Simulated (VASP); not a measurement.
# HfMoC2 (P4/mmm) in VASP: further runs

HfMoC2 is run at these levels: HSE06, PBE0, RPBE, PBEsol; tasks: single point.

Everything below comes from runs of VASP 6.6.1. Logs are shortened: lines on timing, memory, paths and dates and some standing lists are left out, and cuts for length are marked.

## (1) The cell of the first run

Symmetry: P4/mmm, No. 123, tetragonal system. The conventional cell has a = 3.156 Å, b = 3.156 Å, c = 4.488 Å, α = 90.00°, β = 90.00°, γ = 90.00°. Hf (site symmetry 4/mmm) has 6 C at 2.23 to 2.24 Å within 3.0 Å. Within 3.0 Å of Mo (site symmetry 4/mmm) lie 6 C at 2.23 to 2.24 Å. C (site symmetry 4/mmm) has 4 Hf at 2.23 Å and 2 Mo at 2.24 Å within 3.0 Å. Within 3.0 Å of C (site symmetry 4/mmm) lie 4 Mo at 2.23 Å and 2 Hf at 2.24 Å.

## (2) Single point, HSE06

File POSCAR:

```
HfMoC2
1.0
    3.1555204177      0.0000000000      0.0000000000
    0.0000000000      3.1555204177      0.0000000000
    0.0000000000      0.0000000000      4.4875455187
Hf Mo C
1 1 2
Direct
    0.0000000000      0.0000000000      0.0000000000
    0.5000000000      0.5000000000      0.5000000000
    0.5000000000      0.5000000000      0.0000000000
    0.0000000000      0.0000000000      0.5000000000
```

File INCAR.step1:

```
SYSTEM = HfMoC2
PREC = Accurate
ENCUT = 520
EDIFF = 1E-5
ISMEAR = -1
SIGMA = 0.05
LREAL = .False.
LASPH = .True.
NELM = 100
ALGO = Normal
ISIF = 2
LWAVE = .True.
LCHARG = .False.
NBANDS = 24
GGA = PE
KPAR = 4
```

File INCAR.step2:

```
SYSTEM = HfMoC2
PREC = Accurate
ENCUT = 520
EDIFF = 1E-6
ISMEAR = -1
SIGMA = 0.05
LREAL = .False.
LASPH = .True.
NELM = 100
ALGO = Normal
ISIF = 2
LWAVE = .False.
LCHARG = .False.
GGA = PE
LHFCALC = .True.
HFSCREEN = 0.2079
PRECFOCK = Normal
NBANDS = 24
ISTART = 1
KPAR = 4
```

File KPOINTS:

```
regular mesh
0
Gamma
  6 6 4
  0 0 0
```

Potentials or basis: VASP PAW PBE potentials, release 64 (Hf_pv, Mo_sv, C).

The run is started by

```sh
$ cat potpaw_PBE.64/Hf_pv/POTCAR potpaw_PBE.64/Mo_sv/POTCAR potpaw_PBE.64/C/POTCAR > POTCAR
$ cp INCAR.step1 INCAR
$ mpirun -np 4 vasp_std > vasp.out
$ cp INCAR.step2 INCAR
$ mpirun -np 4 vasp_std > vasp.out
```

OUTCAR:

```text
SYSTEM = HfMoC2
   PREC = Accurate
   ENCUT = 520
   EDIFF = 1E-6
   ISMEAR = -1
   LREAL = .False.
   LASPH = .True.
   NELM = 100
   ISIF = 2
   GGA = PE
   LHFCALC = .True.
   HFSCREEN = 0.2079
   PRECFOCK = Normal
   ISTART = 1

 ion  position               nearest neighbor table
   1  0.000  0.000  0.000-   3 2.23   3 2.23   3 2.23   3 2.23   4 2.24   4 2.24   2 3.16   2 3.16
                             2 3.16   2 3.16   2 3.16   2 3.16   2 3.16   2 3.16
   2  0.500  0.500  0.500-   4 2.23   4 2.23   4 2.23   4 2.23   3 2.24   3 2.24   1 3.16   1 3.16
                             1 3.16   1 3.16   1 3.16   1 3.16   1 3.16   1 3.16
   3  0.500  0.500  0.000-   1 2.23   1 2.23   1 2.23   1 2.23   2 2.24   2 2.24
   4  0.000  0.000  0.500-   2 2.23   2 2.23   2 2.23   2 2.23   1 2.24   1 2.24

  LATTYP: Found a simple tetragonal cell.
 ALAT       =     3.1555204177
 C/A-ratio  =     1.4221253311

  Lattice vectors:

 A1 = (   3.1555204177,   0.0000000000,   0.0000000000)
 A2 = (   0.0000000000,   3.1555204177,   0.0000000000)
 A3 = (   0.0000000000,   0.0000000000,   4.4875455187)

Analysis of symmetry for initial positions (statically):
=====================================================================
 Subroutine PRICEL returns:
 Original cell was already a primitive cell.

 Routine SETGRP: Setting up the symmetry group for a
 simple tetragonal supercell.

 Subroutine GETGRP returns: Found 16 space group operations
 (whereof 16 operations were pure point group operations)
 out of a pool of 16 trial point group operations.

The static configuration has the point symmetry D_4h.

Analysis of symmetry for dynamics (positions and initial velocities):
=====================================================================
 Subroutine PRICEL returns:
 Original cell was already a primitive cell.

 Routine SETGRP: Setting up the symmetry group for a
 simple tetragonal supercell.

 Subroutine GETGRP returns: Found 16 space group operations
 (whereof 16 operations were pure point group operations)
 out of a pool of 16 trial point group operations.

The dynamic configuration has the point symmetry D_4h.

 Subroutine INISYM returns: Found 16 space group operations
 (whereof 16 operations are pure point group operations),
 and found     1 'primitive' translations
[... 97 lines left out ...]
   ENCUT  =  520.0 eV  38.22 Ry    6.18 a.u.   5.87  5.87  8.34*2*pi/ulx,y,z
   NELM   =    100;   NELMIN=  2; NELMDL=  0     # of ELM steps
   EDIFF  = 0.1E-05   stopping-criterion for ELM
   LREAL  =      F    real-space projection
   EDIFFG = 0.1E-04   stopping-criterion for IOM
   NSW    =      0    number of steps for IOM
   IBRION =     -1    ionic relax: 0-MD 1-quasi-New 2-CG
   NFREE  =      0    steps in history (QN), initial steepest desc. (CG)
   ISIF   =      2    stress and relaxation
   ISYM   =      3    0-nonsym 1-usesym 2-fastsym
   POTIM  = 0.5000    time-step for ionic-motion
   TEBEG  =    0.0;   TEEND  =   0.0 temperature during run
   PSTRESS=    0.0 pullay stress
   NELECT =      32.0000    total number of electrons
   NUPDOWN=      -1.0000    fix difference up-down
   EMIN   =  10.00;   EMAX   =-10.00  energy-range for DOS
   EFERMI =   0.00;   METHOD = LEGACY
   ISMEAR =    -1;   SIGMA  =   0.05  broadening in eV -4-tet -1-fermi 0-gaus
   EFERMI_NEDOS =   21; number of points for ismear=-14 and -15
   IALGO  =     38    algorithm
   IMIX   =      1    mixing-type and parameters
     AMIX     =   0.40;   BMIX     =  1.00
     AMIX_MAG =   1.60;   BMIX_MAG =  1.00
  volume/ion in A,a.u.               =      11.17        75.39
  Fermi-wavevector in a.u.,A,eV,Ry     =   1.464675  2.767834 29.188201  2.145272
  Thomas-Fermi vector in A             =   2.580623
   LORBIT       =      0    0 simple, 1 ext, 2 COOP (PROOUT), +10 PAW based schemes
   GGA     = PE    functional components
   LHFCALC =     T    Hartree Fock is set to
   PRECFOCK=normal    Normal, Fast or Accurate (Low or Medium for compatibility)
   ENCUT4O =  -1.0   cutoff for four orbital integrals eV
   NKREDX  =     1    reduce k-point grid by
   NKREDY  =     1    reduce k-point grid by
   NKREDZ  =     1    reduce k-point grid by
   AEXX    =    0.2500 exact exchange contribution
   HFSCREEN=    0.2079 screening length (either q_TF or 0.3 A-1)
   HFSCREENC=   0.2079 screening length for correlation (either q_TF or 0.3 A-1)
   ENCUTFOCK=  -1.0 apply spherical cutoff to Coloumb kernel
   IVDW    =     0    specifies the selected vdW correction
   LEPSILON=     F    determine dielectric tensor
   LRPA    =     F    only Hartree local field effects (RPA)
 non-spin polarized calculation
  energy-cutoff  :      520.00
  volume of cell :       44.68
 maximum number of plane-waves:      1224
 NGX is ok and might be reduce to    24

 number of electron      31.9999998 magnetization

 Free energy of the ion-electron system (eV)
  ---------------------------------------------------
  ext. energy  EPLUGINS =         0.00000000
  ---------------------------------------------------
  free energy    TOTEN  =       -46.86244446 eV

  energy without entropy =      -46.84323549  energy(sigma->0) =      -46.85283998

 E-fermi :   9.7470     XC(G=0): -10.6391

 val. band max:        9.6887749795   @ k =   0.0000   0.0000   0.0000
 cond. band min:       9.7621999097   @ k =   0.1667   0.1667   0.2500
 fundamental gap:      0.0734249302
 Fermi energy:         9.7470409355

 k-point     1 :       0.0000    0.0000    0.0000
  band No.  band energies     occupation
      1     -56.7796      2.00000
      2     -29.3804      2.00000
      3     -29.3365      2.00000
      4     -29.3365      2.00000
      5     -23.0422      2.00000
      6     -22.6628      2.00000
[... 637 lines left out ...]
     23      16.3262      0.00000
     24      18.5394      0.00000

 [... further k-points ...]
[... 5 lines left out ...]
  --------------------------------------------------------------------------------------
  -------------------------------------------------------------------------------------
  Total       -0.4379602     -0.4379602     -0.3918000      0.0000000     -0.0000000      0.0000000
  in kB      -15.7034254    -15.7034254    -14.0483117      0.0000000     -0.0000000      0.0000000
  external PRESSURE =     -15.1517208 kB  Pullay stress =       0.0000000 kB

 VOLUME and BASIS-vectors are now :
 -----------------------------------------------------------------------------
  energy-cutoff  :      520.00
  volume of cell :       44.68
      direct lattice vectors                 reciprocal lattice vectors
     3.155520418  0.000000000  0.000000000     0.316904937  0.000000000  0.000000000
     0.000000000  3.155520418  0.000000000     0.000000000  0.316904937  0.000000000
     0.000000000  0.000000000  4.487545519     0.000000000  0.000000000  0.222838965

 POSITION                                       TOTAL-FORCE (eV/Angst)
 -----------------------------------------------------------------------------------
      0.00000      0.00000      0.00000         0.000000      0.000000      0.000000
      1.57776      1.57776      2.24377         0.000000      0.000000      0.000000
      1.57776      1.57776      0.00000         0.000000      0.000000      0.000000
      0.00000      0.00000      2.24377         0.000000      0.000000      0.000000
 -----------------------------------------------------------------------------------
    total drift:                                0.000000      0.000001      0.000007

  FREE ENERGIE OF THE ION-ELECTRON SYSTEM (eV)
  ---------------------------------------------------
  free  energy   TOTEN  =       -46.8624444648 eV

  energy  without entropy=      -46.8432354942  energy(sigma->0) =      -46.85283998
```

OUTCAR.step1:

```text
SYSTEM = HfMoC2
   PREC = Accurate
   ENCUT = 520
   EDIFF = 1E-5
   ISMEAR = -1
   LREAL = .False.
[... 880 lines left out ...]
      1.57776      1.57776      2.24377         0.000000      0.000000      0.000000
      1.57776      1.57776      0.00000         0.000000      0.000000      0.000000
      0.00000      0.00000      2.24377         0.000000      0.000000      0.000000
 -----------------------------------------------------------------------------------
    total drift:                                0.000000     -0.000000     -0.000000

  FREE ENERGIE OF THE ION-ELECTRON SYSTEM (eV)
  ---------------------------------------------------
  free  energy   TOTEN  =       -40.7048088668 eV

  energy  without entropy=      -40.6842461395  energy(sigma->0) =      -40.69452750
```

OSZICAR.step1:

```text
N       E                     dE             d eps       ncg     rms          rms(c)
DAV:   1     0.213646693369E+03    0.21365E+03   -0.17998E+04  1440   0.133E+03
DAV:   2    -0.403142610668E+02   -0.25396E+03   -0.24220E+03  1760   0.370E+02
DAV:   3    -0.485651723356E+02   -0.82509E+01   -0.81411E+01  1856   0.599E+01
DAV:   4    -0.486467224299E+02   -0.81550E-01   -0.81481E-01  1632   0.611E+00
DAV:   5    -0.486476982536E+02   -0.97582E-03   -0.97570E-03  1896   0.610E-01    0.768E+01
DAV:   6    -0.423780657337E+02    0.62696E+01   -0.37986E+01  1536   0.371E+01    0.352E+01
DAV:   7    -0.420712112887E+02    0.30685E+00   -0.12280E+01  1552   0.273E+01    0.382E+01
DAV:   8    -0.407067477435E+02    0.13645E+01   -0.28566E+00  1592   0.118E+01    0.648E+00
DAV:   9    -0.407073890869E+02   -0.64134E-03   -0.11045E-01  1720   0.192E+00    0.204E+00
DAV:  10    -0.407069551466E+02    0.43394E-03   -0.15195E-02  1648   0.887E-01    0.735E-01
DAV:  11    -0.407050657803E+02    0.18894E-02   -0.18951E-03  1712   0.333E-01    0.282E-01
DAV:  12    -0.407048114890E+02    0.25429E-03   -0.78857E-04  1640   0.194E-01    0.398E-02
DAV:  13    -0.407048088668E+02    0.26222E-05   -0.40676E-05  1432   0.403E-02
   1 F= -.40704809E+02 E0= -.40694528E+02  d E =-.205627E-01
```

Run time: 19 min. Hardware: 4 MPI ranks of Intel Xeon 6975P-C (Granite Rapids), shared host; peak memory 0.29 GiB.

Results:

- Free energy: -46.8624 eV
- Pressure: -1.5 GPa
- Band gap on the k mesh: zero (bands 16 and 17 overlap by 2.72 eV)

Stress tensor (GPa, compression positive):
```
-1.57  0.00  0.00
 0.00 -1.57  0.00
 0.00  0.00 -1.40
```

Caveat: the PAW data sets were made with another functional, which shifts forces and pressure a little; spin-orbit coupling is left out, which moves the levels of the heavy elements.

## (3) Single point, PBE0

File POSCAR:

```
HfMoC2
1.0
    3.1588638166      0.0000000000      0.0000000000
    0.0000000000      3.1588638166      0.0000000000
    0.0000000000      0.0000000000      4.4796176840
Hf Mo C
1 1 2
Direct
    0.0000000000      0.0000000000      0.0000000000
    0.5000000000      0.5000000000      0.5000000000
    0.5000000000      0.5000000000      0.0000000000
    0.0000000000      0.0000000000      0.5000000000
```

File INCAR.step1:

```
SYSTEM = HfMoC2
PREC = Accurate
ENCUT = 520
EDIFF = 1E-5
ISMEAR = -1
SIGMA = 0.05
LREAL = .FALSE.
LASPH = .TRUE.
NELM = 100
ALGO = Normal
ISIF = 2
LWAVE = .TRUE.
LCHARG = .FALSE.
NBANDS = 24
GGA = PE
KPAR = 4
```

File INCAR.step2:

```
SYSTEM = HfMoC2
PREC = Accurate
ENCUT = 520
EDIFF = 1E-6
ISMEAR = -1
SIGMA = 0.05
LREAL = .FALSE.
LASPH = .TRUE.
NELM = 100
ALGO = Normal
ISIF = 2
LWAVE = .FALSE.
LCHARG = .FALSE.
GGA = PE
LHFCALC = .TRUE.
AEXX = 0.25
PRECFOCK = Normal
NBANDS = 24
ISTART = 1
KPAR = 4
```

File KPOINTS:

```
regular mesh
0
G
  6 6 4
  0 0 0
```

Potentials or basis: VASP PAW PBE potentials, release 64 (Hf_pv, Mo_sv, C).

The run is started by

```sh
$ cat potpaw_PBE.64/Hf_pv/POTCAR potpaw_PBE.64/Mo_sv/POTCAR potpaw_PBE.64/C/POTCAR > POTCAR
$ cp INCAR.step1 INCAR
$ mpirun -np 4 vasp_std > vasp.out
$ cp INCAR.step2 INCAR
$ mpirun -np 4 vasp_std > vasp.out
```

OUTCAR:

```text
SYSTEM = HfMoC2
   PREC = Accurate
   ENCUT = 520
   EDIFF = 1E-6
   ISMEAR = -1
   LREAL = .FALSE.
   LASPH = .TRUE.
   NELM = 100
   ISIF = 2
   GGA = PE
   LHFCALC = .TRUE.
   AEXX = 0.25
   PRECFOCK = Normal
   ISTART = 1

 ion  position               nearest neighbor table
   1  0.000  0.000  0.000-   3 2.23   3 2.23   3 2.23   3 2.23   4 2.24   4 2.24   2 3.16   2 3.16
                             2 3.16   2 3.16   2 3.16   2 3.16   2 3.16   2 3.16
   2  0.500  0.500  0.500-   4 2.23   4 2.23   4 2.23   4 2.23   3 2.24   3 2.24   1 3.16   1 3.16
                             1 3.16   1 3.16   1 3.16   1 3.16   1 3.16   1 3.16
   3  0.500  0.500  0.000-   1 2.23   1 2.23   1 2.23   1 2.23   2 2.24   2 2.24
   4  0.000  0.000  0.500-   2 2.23   2 2.23   2 2.23   2 2.23   1 2.24   1 2.24

  LATTYP: Found a simple tetragonal cell.
 ALAT       =     3.1588638166
 C/A-ratio  =     1.4181104169

  Lattice vectors:

 A1 = (   3.1588638166,   0.0000000000,   0.0000000000)
 A2 = (   0.0000000000,   3.1588638166,   0.0000000000)
 A3 = (   0.0000000000,   0.0000000000,   4.4796176840)

[... 178 lines left out ...]
 Free energy of the ion-electron system (eV)
  ---------------------------------------------------
  ext. energy  EPLUGINS =         0.00000000
  ---------------------------------------------------
  free energy    TOTEN  =       -50.07258918 eV

  energy without entropy =      -50.06813495  energy(sigma->0) =      -50.07036207

 E-fermi :   9.8820     XC(G=0): -10.2327

 val. band max:        9.6356514240   @ k =   0.3333   0.0000   0.0000
 cond. band min:       9.9472481933   @ k =   0.1667   0.1667   0.2500
 fundamental gap:      0.3115967693
 Fermi energy:         9.8819758745

 k-point     1 :       0.0000    0.0000    0.0000
  band No.  band energies     occupation
      1     -57.1871      2.00000
      2     -29.8128      2.00000
      3     -29.7215      2.00000
      4     -29.7215      2.00000
      5     -23.4739      2.00000
      6     -23.1060      2.00000
[... 637 lines left out ...]
     23      16.6905      0.00000
     24      18.8914      0.00000

 [... further k-points ...]
[... 5 lines left out ...]
  --------------------------------------------------------------------------------------
  -------------------------------------------------------------------------------------
  Total       -0.5123655     -0.5123655     -0.3759816      0.0000000     -0.0000000      0.0000000
  in kB      -18.3648630    -18.3648630    -13.4764163      0.0000000     -0.0000000      0.0000000
  external PRESSURE =     -16.7353808 kB  Pullay stress =       0.0000000 kB

 VOLUME and BASIS-vectors are now :
 -----------------------------------------------------------------------------
  energy-cutoff  :      520.00
  volume of cell :       44.70
      direct lattice vectors                 reciprocal lattice vectors
     3.158863817  0.000000000  0.000000000     0.316569519  0.000000000  0.000000000
     0.000000000  3.158863817  0.000000000     0.000000000  0.316569519  0.000000000
     0.000000000  0.000000000  4.479617684     0.000000000  0.000000000  0.223233336

 POSITION                                       TOTAL-FORCE (eV/Angst)
 -----------------------------------------------------------------------------------
      0.00000      0.00000      0.00000         0.000000      0.000000      0.000000
      1.57943      1.57943      2.23981         0.000000      0.000000      0.000000
      1.57943      1.57943      0.00000         0.000000      0.000000      0.000000
      0.00000      0.00000      2.23981         0.000000      0.000000      0.000000
 -----------------------------------------------------------------------------------
    total drift:                               -0.000000     -0.000000     -0.000000

  FREE ENERGIE OF THE ION-ELECTRON SYSTEM (eV)
  ---------------------------------------------------
  free  energy   TOTEN  =       -50.0725891815 eV

  energy  without entropy=      -50.0681349498  energy(sigma->0) =      -50.07036207
```

OUTCAR.step1:

```text
SYSTEM = HfMoC2
   PREC = Accurate
   ENCUT = 520
   EDIFF = 1E-5
   ISMEAR = -1
   LREAL = .FALSE.
[... 880 lines left out ...]
      1.57943      1.57943      2.23981         0.000000      0.000000      0.000000
      1.57943      1.57943      0.00000         0.000000      0.000000      0.000000
      0.00000      0.00000      2.23981         0.000000      0.000000      0.000000
 -----------------------------------------------------------------------------------
    total drift:                                0.000000     -0.000000     -0.000000

  FREE ENERGIE OF THE ION-ELECTRON SYSTEM (eV)
  ---------------------------------------------------
  free  energy   TOTEN  =       -40.7057125408 eV

  energy  without entropy=      -40.6849835989  energy(sigma->0) =      -40.69534807
```

Wall time 17 min (4 MPI ranks of Intel Xeon 6975P-C (Granite Rapids), shared host); peak memory 0.2 GiB.

Results:

```yaml
Free_energy: -50.0726 eV
Pressure: -1.7 GPa
Band_gap_on_the_k_mesh: zero (bands 16 and 17 overlap by 3.51 eV)
```

Caveat: the PAW data sets were made with another functional, which shifts forces and pressure a little; spin-orbit coupling is left out, which moves the levels of the heavy elements.

## (4) Single point, HSE06

This run uses another cell than the first one, of 11.42 Å³/atom.

File POSCAR:

```
HfMoC2
1.0
    3.1914230000      0.0000000000      0.0000000000
    0.0000000000      3.1914230000      0.0000000000
    0.0000000000      0.0000000000      4.4851640000
Hf Mo C
1 1 2
Direct
    0.0000000000      0.0000000000      0.0000000000
    0.5000000000      0.5000000000      0.5000000000
    0.5000000000      0.5000000000      0.0000000000
    0.0000000000      0.0000000000      0.5000000000
```

File INCAR.step1:

```
ALGO = Normal
EDIFF = 1E-5
ENCUT = 520
GGA = PE
ISIF = 2
ISMEAR = -1
LASPH = True
LCHARG = False
LREAL = False
LWAVE = True
NBANDS = 24
NELM = 60
PREC = Accurate
SIGMA = 0.05
```

File INCAR.step2:

```
ALGO = Normal
EDIFF = 1E-6
ENCUT = 520
GGA = PE
HFSCREEN = 0.2079
ISIF = 2
ISMEAR = -1
ISTART = 1
LASPH = True
LCHARG = False
LHFCALC = True
LREAL = False
LWAVE = False
NBANDS = 24
NELM = 60
PREC = Accurate
PRECFOCK = Normal
SIGMA = 0.05
```

File KPOINTS:

```
k-points
0
Gamma
  5 5 4
```

The run is started by

```sh
$ cat potpaw_PBE.64/Hf_pv/POTCAR potpaw_PBE.64/Mo_sv/POTCAR potpaw_PBE.64/C/POTCAR > POTCAR
$ cp INCAR.step1 INCAR
$ mpirun -np 1 vasp_std > vasp.out
$ cp INCAR.step2 INCAR
$ mpirun -np 1 vasp_std > vasp.out
```

It took 66 min on 1 thread of Intel Xeon Platinum 8259CL at 2.50GHz (Skylake/Cascade Lake), shared host; peak memory 0.29 GiB.

It converged, with:

| Property | Result |
| --- | --- |
| Free energy | -46.9358 eV |
| Pressure | -8.3 GPa |
| Band gap on the k mesh | zero (bands 16 and 17 overlap by 2.34 eV) |

Stress tensor (GPa, compression positive):
```
-10.98   0.00   0.00
  0.00 -10.98   0.00
  0.00   0.00  -3.05
```

Levels at points of the mesh, in eV from the Fermi level:
| k point | band 13 | band 14 | band 15 | band 16 | band 17 | band 18 | band 19 | band 20 |
| --- | --- | --- | --- | --- | --- | --- | --- | --- |
| (0.00, 0.00, 0.00) | -1.78 | -1.73 | -1.73 | -0.63 | -0.32 | -0.12 | -0.07 | -0.07 |
| (0.00, 0.00, 0.50) | -2.80 | -2.80 | -2.31 | -2.31 | -1.40 | -0.51 | 2.41 | 2.41 |

Caveat: the k points lie up to 0.39 Å⁻¹ apart, too coarse for converged energies and pressures of a metal; the PAW data sets were made with another functional, which shifts forces and pressure a little; spin-orbit coupling is left out, which moves the levels of the heavy elements.

(Continued in part 2 of 2.)

The gap in the log of VASP goes by the Fermi energy; the results here count the filled bands.